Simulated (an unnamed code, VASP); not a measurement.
Mg3Si2N: VASP beside the unnamed code

The input INCAR:

```
SYSTEM = Mg3Si2N
PREC = Accurate
ENCUT = 600
EDIFF = 1E-7
ISMEAR = 0
SIGMA = 0.1
LREAL = .False.
LASPH = .True.
NELM = 150
ALGO = Normal
ISIF = 3
LWAVE = .False.
LCHARG = .False.
ISPIN = 2
MAGMOM = 0 0 0 0 0 1
LORBIT = 11
GGA = PE
IBRION = 2
NSW = 90
EDIFFG = -0.04
```

File KPOINTS:

```
Automatic mesh
0
Gamma
  6 6 2
  0 0 0
```

POSCAR

```
Mg3Si2N
1.0
    3.1579732400      0.0000000000      0.0000000000
    0.0000000000      3.1579732400      0.0000000000
    0.0000000000      0.0000000000     10.5564967100
Mg Si N
3 2 1
Direct
    0.0000000000      0.0000000000      0.0000000000
    0.0000000000      0.0000000000      0.7145522800
    0.0000000000      0.0000000000      0.2854477200
    0.5000000000      0.5000000000      0.8473602500
    0.5000000000      0.5000000000      0.1526397500
    0.5000000000      0.5000000000      0.5000000000
```

Input for the unnamed code:

```yaml
crystal:
  lattice:
    - [3.15797324, 0.0, 0.0]
    - [0.0, 3.15797324, 0.0]
    - [0.0, 0.0, 10.55649671]
  atoms:
    - { symbol: Mg, position: [0.0, 0.0, 0.0] }
    - { symbol: Mg, position: [0.0, 0.0, 0.71455228] }
    - { symbol: Mg, position: [0.0, 0.0, 0.28544772] }
    - { symbol: Si, position: [0.5, 0.5, 0.84736025] }
    - { symbol: Si, position: [0.5, 0.5, 0.15263975] }
    - { symbol: "N", position: [0.5, 0.5, 0.5], spin: 1.0 }
basis:
  ecutwfc: 420
kpoints:
  mp_grid: { grid: [6, 6, 2] }
hamiltonian:
  xc: pbe
scf:
  occupations: { method: gaussian, width: 0.1 }
  lower_state_search: "off"
output:
  forces: true
  stress: true
  eigenvalues: true
  populations: true
magnetization:
  spin_polarized: true
relax:
  adjacent_minimum: "off"
  f_tol: 0.04
  max_steps: 70
  cell: { stress_tol: 0.4 }
```

Change from the starting cell: species swapped into the MgSc3Ru2 type (P4/mmm, No. 123).

Alike in both runs: task relaxation of cell and atoms; functional PBE; k mesh 6 × 6 × 2; occupations gaussian, width 0.1 eV; collinear spin.

|  | VASP | unnamed code |
| --- | --- | --- |
| version | VASP 6.6.1 | unnamed code |
| potentials or method | VASP PAW PBE potentials, release 64 (Mg, Si, N) | scalar-relativistic, plane waves, PAW |
| plane-wave cutoff (eV) | 600 | 420 |
| valence electrons in the cell | 19 | 43 |

|  | VASP | unnamed code | unnamed code less VASP |
| --- | --- | --- | --- |
| gap on the k mesh at the Fermi level, each at its own relaxed structure (eV) | none | none | - |
| net moment per atom (μB) | 0.00 | 0.00 | 0.000 |
| relaxed volume (Å³/atom) | 14.57 | 14.61 | +0.035 |
| relaxed length of the cell vector where the two differ most in proportion (Å) | 11.122 | 11.144 | +0.0213 |

A gap of «none» marks a metal or a gap that the smearing closes. VASP's potentials hold 19 valence electrons a cell and the unnamed code's 43, so a difference there can come from the potentials and not from the codes. The unnamed code's warnings: seeded moment not kept.

Noted on VASP's run: the volume moved by over 15 %.

How long it took:

- unnamed code: 177 s of wall time on 1 thread of an Intel Xeon at 2.5 GHz (Skylake/Cascade Lake), started by `dft run input.yaml --threads 1 --pin off --max-ram 2560MiB --backend cpu --events-out ev --progress --plain --runs-dir out`.

Each run was timed once on a shared host, so it is rough. The unnamed code's time covers its whole relaxation, of 11 steps. The unnamed code was a development build. These times show the scale of the cost.
